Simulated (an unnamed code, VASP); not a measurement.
**InCuO in VASP and in the unnamed code**

```
In Cu O
1.0
     3.48848    0.00000    0.00000
     0.00000    3.48848    0.00000
     0.00000    0.00000    2.56674
In Cu O
1 1 1
Direct
  0.50000 0.50000 0.50000
  0.00000 0.00000 0.00000
  0.00000 0.00000 0.50000
```

Alike in both runs: task relaxation of cell and atoms; functional PBE; k mesh 6 × 6 × 6; occupations gaussian, width 0.1 eV; collinear spin.

|  | VASP | unnamed code |
| --- | --- | --- |
| version | VASP 6.6.1 | unnamed code |
| potentials or method | VASP PAW PBE potentials, release 64 (In_d, Cu, O), cutoff 600 eV | scalar-relativistic, plane waves, PAW |
| valence electrons in the cell | 30 | 38 |

```tsv
	VASP	unnamed code	unnamed code less VASP
gap on the k mesh at the Fermi level, each at its own relaxed structure (eV)	none	none	-
net moment per atom (μB)	0.00	0.00	0.000
relaxed volume (Å³/atom)	17.54	17.89	+0.356
relaxed cell length with the largest relative difference (Å)	3.596	3.643	+0.0475
```

A gap of «none» marks a metal or a gap that the smearing closes. VASP's potentials hold 30 valence electrons a cell and the unnamed code's 38, so a difference there can come from the potentials and not from the codes. The unnamed code's warnings: seeded moment not kept.

The k mesh is coarse, so the values compare programs but aren't converged. Noted on VASP's run: the volume moved by over 15 %.

Time and hardware:

- unnamed code: 41 s of wall time on 1 thread of an AMD EPYC 9R45 (Zen 5), started by `dft run input.yaml --threads 1 --pin off --max-ram 2560MiB --backend cpu --events-out ev --progress --plain --runs-dir out`.

Each run was timed once on a host shared with other jobs, which can slow it. The unnamed code's time covers its whole relaxation, of 18 steps. The unnamed code was a development build. These times show the scale of the cost.
